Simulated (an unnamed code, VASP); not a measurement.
## C in VASP and in the unnamed code

```xyz
4
Lattice="2.5263 0.0000 0.0000 -1.2632 2.1879 0.0000 0.0000 0.0000 6.9449" Properties=species:S:1:pos:R:3 pbc="T T T"
C     0.0000    0.0000    0.0000
C     0.0000    0.0000    3.4724
C     0.0000    1.4586    0.0347
C     1.2632    0.7293    3.5072
```

Alike in both runs: task single point; functional PBEsol; k mesh 11 × 11 × 4; occupations methfessel-paxton of order 1, width 0.1 eV; no spin polarisation.

|  | VASP | unnamed code |
| --- | --- | --- |
| version | VASP 6.6.1 | unnamed code |
| potentials or method | VASP PAW PBE potentials, release 64 (C), cutoff 600 eV | plane waves, PAW |
| valence electrons in the cell | 16 | 16 |

The unnamed code gave:

```
pressure (GPa)                                                : -19.4
traceless stress, the component that is largest in VASP (GPa) : 19.84
```

Problem. Estimate VASP's values.

Solution. Pressure (GPa): -19.3; traceless stress, the component that is largest in VASP (GPa): 19.40.

VASP's potentials were made for PBE, not for PBEsol. With one functional, cell and mesh, what is left measures potentials, basis and numerics. The unnamed code's warnings: structure snapped to symmetry.
